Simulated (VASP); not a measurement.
Set up this calculation in VASP 6.6.1, as the native input.

- Task: electric field gradients
- Functional: r2SCAN
- Potentials or basis: VASP PAW PBE potentials, release 64 (Sr_sv, Nb_sv, Bi_d, O)
- Cutoff: 520 eV
- k mesh: 3 × 3 × 3
- Occupations: fermi-dirac, width 0.02 eV
- Spin: no spin polarisation
- Dipole correction: no
- Further INCAR settings: LREAL = Auto; ALGO = Normal; EDIFF = 1e-08; NBANDS = 194

Sr2NbBiO6:

```xyz
40
Lattice="8.5173 0.0000 0.0000 0.0000 8.5173 0.0000 0.0000 0.0000 8.5173" Properties=species:S:1:pos:R:3 pbc="T T T"
Sr    4.2587    4.2587    4.2587
Sr    0.0000    0.0000    0.0000
Sr    0.0000    0.0000    4.2587
Sr    0.0000    4.2587    0.0000
Sr    4.2587    0.0000    0.0000
Sr    4.2587    4.2587    0.0000
Sr    4.2587    0.0000    4.2587
Sr    0.0000    4.2587    4.2587
Nb    2.1293    2.1293    2.1293
Nb    2.1293    6.3880    6.3880
Nb    6.3880    2.1293    6.3880
Nb    6.3880    6.3880    2.1293
Bi    6.3880    6.3880    6.3880
Bi    6.3880    2.1293    2.1293
Bi    2.1293    6.3880    2.1293
Bi    2.1293    2.1293    6.3880
O     1.8143    2.5288    4.0928
O     1.8143    5.9885    4.4245
O     6.7030    2.5288    4.4245
O     6.7030    5.9885    4.0928
O     2.5288    4.0928    1.8143
O     5.9885    4.4245    1.8143
O     2.5288    4.4245    6.7030
O     5.9885    4.0928    6.7030
O     4.0928    1.8143    2.5288
O     4.4245    1.8143    5.9885
O     4.4245    6.7030    2.5288
O     4.0928    6.7030    5.9885
O     2.4444    1.7299    0.1658
O     2.4444    6.7874    8.3515
O     6.0730    1.7299    8.3515
O     6.0730    6.7874    0.1658
O     1.7299    0.1658    2.4444
O     6.7874    8.3515    2.4444
O     1.7299    8.3515    6.0730
O     6.7874    0.1658    6.0730
O     0.1658    2.4444    1.7299
O     8.3515    2.4444    6.7874
O     8.3515    6.0730    1.7299
O     0.1658    6.0730    6.7874
```

The input as run:

POSCAR

```
Sr2NbBiO6
1.0
    8.5173262700      0.0000000000      0.0000000000
    0.0000000000      8.5173262700      0.0000000000
    0.0000000000      0.0000000000      8.5173262700
Sr Nb Bi O
8 4 4 24
Direct
    0.5000000000      0.5000000000      0.5000000000
    0.0000000000      0.0000000000      0.0000000000
    0.0000000000      0.0000000000      0.5000000000
    0.0000000000      0.5000000000      0.0000000000
    0.5000000000      0.0000000000      0.0000000000
    0.5000000000      0.5000000000      0.0000000000
    0.5000000000      0.0000000000      0.5000000000
    0.0000000000      0.5000000000      0.5000000000
    0.2500000000      0.2500000000      0.2500000000
    0.2500000000      0.7500000000      0.7500000000
    0.7500000000      0.2500000000      0.7500000000
    0.7500000000      0.7500000000      0.2500000000
    0.7500000000      0.7500000000      0.7500000000
    0.7500000000      0.2500000000      0.2500000000
    0.2500000000      0.7500000000      0.2500000000
    0.2500000000      0.2500000000      0.7500000000
    0.2130121500      0.2968979100      0.4805308400
    0.2130121500      0.7031020900      0.5194691600
    0.7869878500      0.2968979100      0.5194691600
    0.7869878500      0.7031020900      0.4805308400
    0.2968979100      0.4805308400      0.2130121500
    0.7031020900      0.5194691600      0.2130121500
    0.2968979100      0.5194691600      0.7869878500
    0.7031020900      0.4805308400      0.7869878500
    0.4805308400      0.2130121500      0.2968979100
    0.5194691600      0.2130121500      0.7031020900
    0.5194691600      0.7869878500      0.2968979100
    0.4805308400      0.7869878500      0.7031020900
    0.2869878500      0.2031020900      0.0194691600
    0.2869878500      0.7968979100      0.9805308400
    0.7130121500      0.2031020900      0.9805308400
    0.7130121500      0.7968979100      0.0194691600
    0.2031020900      0.0194691600      0.2869878500
    0.7968979100      0.9805308400      0.2869878500
    0.2031020900      0.9805308400      0.7130121500
    0.7968979100      0.0194691600      0.7130121500
    0.0194691600      0.2869878500      0.2031020900
    0.9805308400      0.2869878500      0.7968979100
    0.9805308400      0.7130121500      0.2031020900
    0.0194691600      0.7130121500      0.7968979100
```

INCAR.step1

```
SYSTEM = Sr2NbBiO6
ALGO = Normal ; EDIFF = 1E-4
ENCUT = 520 ; GGA = PE
ISMEAR = -1 ; LASPH = .True.
LCHARG = .False. ; LREAL = Auto
LUSENCCL = .False. ; LWAVE = .True.
NBANDS = 194 ; NELM = 80
PREC = Accurate ; SIGMA = 0.02
```

INCAR.step2

```
SYSTEM = Sr2NbBiO6
ALGO = Normal ; EDIFF = 1E-8
ENCUT = 520 ; ISIF = 2
ISMEAR = -1 ; ISTART = 1
LASPH = .True. ; LCHARG = .False.
LEFG = .True. ; LMIXTAU = .True.
LREAL = Auto ; LUSENCCL = .False.
LWAVE = .False. ; METAGGA = R2SCAN
NBANDS = 194 ; NELM = 80
PREC = Accurate ; SIGMA = 0.02
```

KPOINTS

```
k-points
0
Gamma
  3 3 3
  0 0 0
```

Potentials or basis: VASP PAW PBE potentials, release 64 (Sr_sv, Nb_sv, Bi_d, O).

Launch:

```console
$ cat potpaw_PBE.64/Sr_sv/POTCAR potpaw_PBE.64/Nb_sv/POTCAR potpaw_PBE.64/Bi_d/POTCAR potpaw_PBE.64/O/POTCAR > POTCAR
$ cp INCAR.step1 INCAR
$ mpirun -np 1 vasp_std > vasp.out
$ cp INCAR.step2 INCAR
$ mpirun -np 1 vasp_std > vasp.out
```

Results of the run:

```yaml
Pressure: -5.1 GPa
Largest_force: 0.548 eV/Å
Band_gap_on_the_k_mesh: 2.76 eV
Largest_electric_field_gradient_by_atom: Sr -0.0, +143.8 (each value once); Nb -7.3; Bi -8.7; O +26.3 V/Å²
```

Caveat: the cell stands under tension; without QUAD_EFG the Cq values of the log hold for a quadrupole moment of 1 mb, not for the nuclei; the PAW data sets were made with another functional, which shifts forces and pressure a little; spin-orbit coupling is left out, which moves the levels of the heavy elements; an odd mesh through Γ misses points on the zone boundary, where band edges can lie.

Wall time 7.6 min on 1 × NVIDIA H100 80GB with 1 thread of AMD EPYC 7R13 Processor (Zen 3) (shared host), peak memory 1.8 GiB.
